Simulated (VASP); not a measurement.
# WS2 in VASP: notebook

Runs on WS2. Level: r2SCAN. Tasks: single point.

All numbers are computed with VASP 6.6.1; they aren't measurements. Logs are shortened: lines on timing, memory, paths and dates and some standing lists are left out, and cuts for length are marked.

### Step 1. The cell of the first run

The cell holds a slab with vacuum, 3 atoms: a = 3.117 Å, b = 3.117 Å, c = 30.833 Å, α = 90.00°, β = 90.00°, γ = 120.00°.

### Step 2. Single point, r2SCAN (strain -2.0%)

Contents of POSCAR:

```
WS2
1.0
    3.1167062074      0.0000000000      0.0000000000
   -1.5583531037      2.6991467517      0.0000000000
    0.0000000000      0.0000000000     30.8325707176
W S
1 2
Direct
    0.3333333333      0.6666666667      0.2918991116
    0.6666666667      0.3333333333      0.3431911602
    0.6666666667      0.3333333333      0.2406070629
```

Contents of INCAR.step1:

```
ALGO = Normal
DIPOL = 0.5 0.5 0.292
EDIFF = 1E-4
ENCUT = 520
GGA = PE
IDIPOL = 3
ISMEAR = 0
LASPH = T
LCHARG = F
LDIPOL = T
LREAL = F
LWAVE = T
NBANDS = 20
NELM = 80
PREC = Accurate
SIGMA = 0.01
```

Contents of INCAR.step2:

```
ALGO = Normal
DIPOL = 0.5 0.5 0.292
EDIFF = 1E-7
ENCUT = 520
IDIPOL = 3
ISIF = 2
ISMEAR = 0
ISTART = 1
LASPH = T
LCHARG = T
LDIPOL = T
LELF = T
LMIXTAU = T
LREAL = F
LVACPOTAV = T
LVHAR = T
LWAVE = F
METAGGA = R2SCAN
NBANDS = 20
NELM = 80
PREC = Accurate
SIGMA = 0.01
```

Contents of KPOINTS:

```
k-points
0
Gamma
  12 12 1
```

Potentials or basis: VASP PAW PBE potentials, release 64 (W_sv, S).

Run with:

```bash
$ cat potpaw_PBE.64/W_sv/POTCAR potpaw_PBE.64/S/POTCAR > POTCAR
$ cp INCAR.step1 INCAR
$ mpirun -np 1 vasp_std > vasp.out
$ cp INCAR.step2 INCAR
$ mpirun -np 1 vasp_std > vasp.out
```

OUTCAR:

```text
EDIFF = 1E-7
   ENCUT = 520
   ISIF = 2
   ISMEAR = 0
   ISTART = 1
   LASPH = T
   LREAL = F
   METAGGA = R2SCAN
   NELM = 80
   PREC = Accurate

 ion  position               nearest neighbor table
   1  0.333  0.667  0.292-   2 2.40   2 2.40   2 2.40   3 2.40   3 2.40   3 2.40
   2  0.667  0.333  0.343-   1 2.40   1 2.40   1 2.40
   3  0.667  0.333  0.241-   1 2.40   1 2.40   1 2.40

  LATTYP: Found a hexagonal cell.
 ALAT       =     3.1167062074
 C/A-ratio  =     9.8926779317

  Lattice vectors:

 A1 = (   3.1167062074,   0.0000000000,   0.0000000000)
 A2 = (  -1.5583531037,   2.6991467517,   0.0000000000)
 A3 = (   0.0000000000,   0.0000000000,  30.8325707176)

Analysis of symmetry for initial positions (statically):
=====================================================================
 Subroutine PRICEL returns:
 Original cell was already a primitive cell.

 Routine SETGRP: Setting up the symmetry group for a
 hexagonal supercell.

 Subroutine GETGRP returns: Found 12 space group operations
 (whereof  6 operations were pure point group operations)
 out of a pool of 24 trial point group operations.

The static configuration has the point symmetry C_3v.
 The point group associated with its full space group is D_3h.

Analysis of symmetry for dynamics (positions and initial velocities):
=====================================================================
 Subroutine PRICEL returns:
 Original cell was already a primitive cell.

 Routine SETGRP: Setting up the symmetry group for a
 hexagonal supercell.

 Subroutine GETGRP returns: Found 12 space group operations
 (whereof  6 operations were pure point group operations)
 out of a pool of 24 trial point group operations.

The dynamic configuration has the point symmetry C_3v.
 The point group associated with its full space group is D_3h.

 Subroutine INISYM returns: Found 12 space group operations
 (whereof  6 operations are pure point group operations),
 and found     1 'primitive' translations

----------------------------------------------------------------------------------------

                                     Primitive cell

  volume of cell :     259.3774

  direct lattice vectors                    reciprocal lattice vectors
     3.116706207  0.000000000  0.000000000     0.320851544  0.185243726  0.000000000
    -1.558353104  2.699146752  0.000000000     0.000000000  0.370487451  0.000000000
     0.000000000  0.000000000 30.832570718     0.000000000  0.000000000  0.032433235

  length of vectors
     3.116706207  3.116706207 30.832570718     0.370487451  0.370487451  0.032433235

  position of ions in fractional coordinates (direct lattice)
     0.333333333  0.666666667  0.291899112
     0.666666667  0.333333333  0.343191160
     0.666666667  0.333333333  0.240607063

  ion indices of the primitive-cell ions
   primitive index   ion index
                 1           1
                 2           2
                 3           3

----------------------------------------------------------------------------------------

 KPOINTS: k-points

Automatic generation of k-mesh.
 Grid dimensions read from file:
 generate k-points for:   12   12    1

 Generating k-lattice:

  Cartesian coordinates                     Fractional coordinates (reciprocal lattice)
     0.026737629  0.015436977  0.000000000     0.083333333  0.000000000  0.000000000
     0.000000000  0.030873954  0.000000000     0.000000000  0.083333333  0.000000000
     0.000000000  0.000000000  0.032433235     0.000000000  0.000000000  1.000000000

  Length of vectors
     0.030873954  0.030873954  0.032433235

  Shift w.r.t. Gamma in fractional coordinates (k-lattice)
     0.000000000  0.000000000  0.000000000

 Subroutine IBZKPT returns following result:
 ===========================================

 Found     19 irreducible k-points:

 Following reciprocal coordinates:
            Coordinates               Weight
  0.000000  0.000000  0.000000      1.000000
  0.083333  0.000000  0.000000      6.000000
  0.166667  0.000000  0.000000      6.000000
  0.250000 -0.000000  0.000000      6.000000
  0.333333 -0.000000  0.000000      6.000000
  0.416667  0.000000  0.000000      6.000000
[... 11 lines left out ...]
  0.333333  0.250000  0.000000     12.000000
  0.333333  0.333333  0.000000      2.000000
   k-points           NKPTS =     19   k-points in BZ     NKDIM =     19   number of bands    NBANDS=     20
   number of dos      NEDOS =    301   number of ions     NIONS =      3
   total plane-waves  NPLWV = 138240
   dimension x,y,z NGX =    24 NGY =   24 NGZ =  240
   dimension x,y,z NGXF=    48 NGYF=   48 NGZF=  480
   ions per type =               1   2
   NGX,Y,Z   is equivalent  to a cutoff of  12.80, 12.80, 12.94 a.u.
   NGXF,Y,Z  is equivalent  to a cutoff of  25.60, 25.60, 25.88 a.u.
 SYSTEM =  unknown system
   PREC   = accura    normal or accurate (medium, high low for compatibility)
   ISTART =      1    job   : 0-new  1-cont  2-samecut
   ICHARG =      0    charge: 1-file 2-atom 10-const
   ISPIN  =      1    spin polarized calculation?
   LNONCOLLINEAR =      F non collinear calculations
   LSORBIT =      F    spin-orbit coupling
   LASPH  =      T    aspherical Exc in radial PAW
   ENCUT  =  520.0 eV  38.22 Ry    6.18 a.u.   5.80  5.80 57.33*2*pi/ulx,y,z
   NELM   =     80;   NELMIN=  2; NELMDL=  0     # of ELM steps
   EDIFF  = 0.1E-06   stopping-criterion for ELM
   LREAL  =      F    real-space projection
   EDIFFG = 0.1E-05   stopping-criterion for IOM
   NSW    =      0    number of steps for IOM
   IBRION =     -1    ionic relax: 0-MD 1-quasi-New 2-CG
   NFREE  =      0    steps in history (QN), initial steepest desc. (CG)
   ISIF   =      2    stress and relaxation
   ISYM   =      2    0-nonsym 1-usesym 2-fastsym
   POTIM  = 0.5000    time-step for ionic-motion
   TEBEG  =    0.0;   TEEND  =   0.0 temperature during run
   PSTRESS=    0.0 pullay stress
   NELECT =      26.0000    total number of electrons
   NUPDOWN=      -1.0000    fix difference up-down
   EMIN   =  10.00;   EMAX   =-10.00  energy-range for DOS
   EFERMI =   0.00;   METHOD = LEGACY
   ISMEAR =     0;   SIGMA  =   0.01  broadening in eV -4-tet -1-fermi 0-gaus
   EFERMI_NEDOS =   21; number of points for ismear=-14 and -15
   IALGO  =     38    algorithm
   IMIX   =      4    mixing-type and parameters
     AMIX     =   0.40;   BMIX     =  1.00
     AMIX_MAG =   1.60;   BMIX_MAG =  1.00
  volume/ion in A,a.u.               =      86.46       583.45
  Fermi-wavevector in a.u.,A,eV,Ry     =   0.760481  1.437101  7.868683  0.578332
  Thomas-Fermi vector in A             =   1.859509
   LORBIT       =      0    0 simple, 1 ext, 2 COOP (PROOUT), +10 PAW based schemes
   METAGGA = R2SCAN    functional components
   LHFCALC =     F    Hartree Fock is set to
   AEXX    =    0.0000 exact exchange contribution
   IVDW    =     0    specifies the selected vdW correction
   LEPSILON=     F    determine dielectric tensor
   LRPA    =     F    only Hartree local field effects (RPA)
 non-spin polarized calculation
 Gauss-broadening in eV      SIGMA  =   0.01
  energy-cutoff  :      520.00
  volume of cell :      259.38
 maximum number of plane-waves:      7028
 NGX is ok and might be reduce to    24
   NGX = 11   NGY = 11   NGZ =115

 dipolmoment           0.000000      0.000000     -0.000000 electrons x Angstroem

 number of electron      25.9999999 magnetization

 dipolmoment           0.000000      0.000000      0.000000 electrons x Angstroem

 Free energy of the ion-electron system (eV)
  ---------------------------------------------------
  ext. energy  EPLUGINS =         0.00000000
  ---------------------------------------------------
  free energy    TOTEN  =       -69.99192074 eV

  energy without entropy =      -69.99192074  energy(sigma->0) =      -69.99192074

 E-fermi :  -3.0435     XC(G=0):  -2.5891

 val. band max:       -3.2535019731   @ k =   0.3333   0.3333   0.0000
 cond. band min:      -1.1314920864   @ k =   0.1667   0.1667   0.0000
 fundamental gap:      2.1220098867
 Fermi energy:        -3.0435278693

 k-point     1 :       0.0000    0.0000    0.0000
  band No.  band energies     occupation
      1     -79.1336      2.00000
      2     -42.7743      2.00000
      3     -42.5407      2.00000
      4     -42.5407      2.00000
      5     -18.9471      2.00000
      6     -17.2315      2.00000
[... 12 lines left out ...]
     19       2.5476      0.00000
     20       2.6967      0.00000

 k-point     2 :       0.0833    0.0000    0.0000
  band No.  band energies     occupation
      1     -79.1319      2.00000
      2     -42.7687      2.00000
      3     -42.5711      2.00000
      4     -42.5477      2.00000
      5     -18.8182      2.00000
      6     -17.1825      2.00000
[... 12 lines left out ...]
     19       2.6924      0.00000
     20       2.8723      0.00000

 k-point     3 :       0.1667    0.0000    0.0000
  band No.  band energies     occupation
      1     -79.1272      2.00000
      2     -42.7533      2.00000
      3     -42.6534      2.00000
      4     -42.5668      2.00000
      5     -18.4507      2.00000
      6     -17.0431      2.00000
[... 12 lines left out ...]
     19       3.1196      0.00000
     20       3.3125      0.00000

 k-point     4 :       0.2500   -0.0000    0.0000
  band No.  band energies     occupation
      1     -79.1208      2.00000
      2     -42.7641      2.00000
      3     -42.7322      2.00000
      4     -42.5926      2.00000
      5     -17.9027      2.00000
      6     -16.8376      2.00000
[... 314 lines left out ...]
 k-point    18 :       0.3333    0.2500    0.0000
  band No.  band energies     occupation
      1     -79.1056      2.00000
      2     -42.9038      2.00000
      3     -42.7727      2.00000
      4     -42.6820      2.00000
      5     -16.2616      2.00000
      6     -16.2069      2.00000
[... 12 lines left out ...]
     19       5.0585      0.00000
     20       6.5704      0.00000

 k-point    19 :       0.3333    0.3333    0.0000
  band No.  band energies     occupation
      1     -79.1047      2.00000
      2     -42.8676      2.00000
      3     -42.8274      2.00000
      4     -42.6792      2.00000
      5     -16.1565      2.00000
      6     -16.1524      2.00000
[... 12 lines left out ...]
     19       4.4300      0.00000
     20       6.7549      0.00000

------------------------ aborting loop because EDIFF is reached ----------------------------------------

 vacuum level on the upper side and lower side of the slab       (xc-potential included)        -0.016        -0.017

  FORCE on cell =-STRESS in cart. coord.  units (eV):
  Direction    XX          YY          ZZ          XY          YZ          ZX
  --------------------------------------------------------------------------------------
  -------------------------------------------------------------------------------------
  Total        2.2967548      2.2967548      0.0584268      0.0000000      0.0000000      0.0000000
  in kB       14.1870829     14.1870829      0.3609034      0.0000000      0.0000000      0.0000000
  external PRESSURE =       9.5783564 kB  Pullay stress =       0.0000000 kB

 VOLUME and BASIS-vectors are now :
 -----------------------------------------------------------------------------
  energy-cutoff  :      520.00
  volume of cell :      259.38
      direct lattice vectors                 reciprocal lattice vectors
     3.116706207  0.000000000  0.000000000     0.320851544  0.185243726  0.000000000
    -1.558353104  2.699146752  0.000000000     0.000000000  0.370487451  0.000000000
     0.000000000  0.000000000 30.832570718     0.000000000  0.000000000  0.032433235

 POSITION                                       TOTAL-FORCE (eV/Angst)
 -----------------------------------------------------------------------------------
     -0.00000      1.79943      9.00000        -0.000000     -0.000000      0.000000
      1.55835      0.89972     10.58147        -0.000000      0.000000      0.028108
      1.55835      0.89972      7.41853         0.000000      0.000000     -0.028108
 -----------------------------------------------------------------------------------
    total drift:                                0.000001      0.000000      0.000020

  FREE ENERGIE OF THE ION-ELECTRON SYSTEM (eV)
  ---------------------------------------------------
  free  energy   TOTEN  =       -69.9919207391 eV

  energy  without entropy=      -69.9919207391  energy(sigma->0) =      -69.99192074

 vacuum level on the upper side and lower side of the slab         2.562         2.562
```

Wall time 7.6 min (1 thread of Intel Xeon Platinum 8559C (Emerald Rapids), shared host); peak memory 0.44 GiB.

Results:

| Quantity | Value |
| --- | --- |
| Free energy | -69.9919 eV |
| Largest force | 0.028 eV/Å |
| Band gap on the k mesh | 2.12 eV (least direct gap 2.24 eV) |
| Ionisation potential of the upper face | 5.82 eV |

Forces in eV/Å, atoms in the order of the input:
```
W    0.000  0.000  0.000
S    0.000  0.000  0.028
S    0.000  0.000 -0.028
```

Caveat: the cell differs from its parent crystal (strain -2.0%); the PAW data sets were made with another functional, which shifts forces and pressure a little; spin-orbit coupling is left out, which moves the levels of the heavy elements.

### Step 3. Single point, r2SCAN

This run uses another cell than the first one.

Contents of POSCAR:

```
WS2
1.0
    3.1803124565      0.0000000000      0.0000000000
   -1.5901562283      2.7542313793      0.0000000000
    0.0000000000      0.0000000000     30.8325707176
W S
1 2
Direct
    0.3333333333      0.6666666667      0.2918991116
    0.6666666667      0.3333333333      0.3424814063
    0.6666666667      0.3333333333      0.2413168168
```

Contents of INCAR.step1:

```
SYSTEM = WS2
PREC = Accurate ; ENCUT = 520
ISMEAR = 0 ; SIGMA = 0.01
LREAL = .FALSE. ; LASPH = .TRUE.
NELM = 80 ; LDIPOL = .TRUE.
IDIPOL = 3 ; DIPOL = 0.5 0.5 0.292
NBANDS = 20 ; GGA = PE
ALGO = Normal ; EDIFF = 1E-4
LWAVE = .TRUE. ; LCHARG = .FALSE.
```

Contents of INCAR.step2:

```
SYSTEM = WS2
PREC = Accurate ; ENCUT = 520
EDIFF = 1E-6 ; ISMEAR = 0
SIGMA = 0.01 ; LREAL = .FALSE.
LASPH = .TRUE. ; NELM = 80
ALGO = Normal ; ISIF = 2
LWAVE = .FALSE. ; LCHARG = .FALSE.
LDIPOL = .TRUE. ; IDIPOL = 3
DIPOL = 0.5 0.5 0.292 ; METAGGA = R2SCAN
LMIXTAU = .TRUE. ; NBANDS = 20
ISTART = 1
```

Contents of KPOINTS:

```
Automatic mesh
0
G
  12 12 1
  0 0 0
```

Potentials or basis: VASP PAW PBE potentials, release 64 (W_sv, S).

Run with:

```bash
$ cat potpaw_PBE.64/W_sv/POTCAR potpaw_PBE.64/S/POTCAR > POTCAR
$ cp INCAR.step1 INCAR
$ mpirun -np 1 vasp_std > vasp.out
$ cp INCAR.step2 INCAR
$ mpirun -np 1 vasp_std > vasp.out
```

It took 5.8 min on 1 thread of Intel Xeon Platinum 8559C (Emerald Rapids), shared host; peak memory 0.44 GiB.

Results (log left out):

| Property | Result |
| --- | --- |
| Free energy | -70.0398 eV |
| Largest force | 0.017 eV/Å |
| Band gap on the k mesh | 1.92 eV (least direct gap 1.93 eV) |

Forces on the atoms (eV/Å):
```
W    0.000  0.000  0.000
S    0.000  0.000  0.017
S    0.000  0.000 -0.017
```

Levels at points of the mesh, in eV from the valence-band top:
```tsv
k point	band 11	band 12	band 13	band 14	band 15	band 16
(0.00, 0.00, 0.00)	-1.77	-1.77	0.00	3.08	3.08	3.24
(0.50, 0.00, 0.00)	-2.27	-1.43	-0.98	3.01	3.48	4.42
```

Caveat: the PAW data sets were made with another functional, which shifts forces and pressure a little; spin-orbit coupling is left out, which moves the levels of the heavy elements.
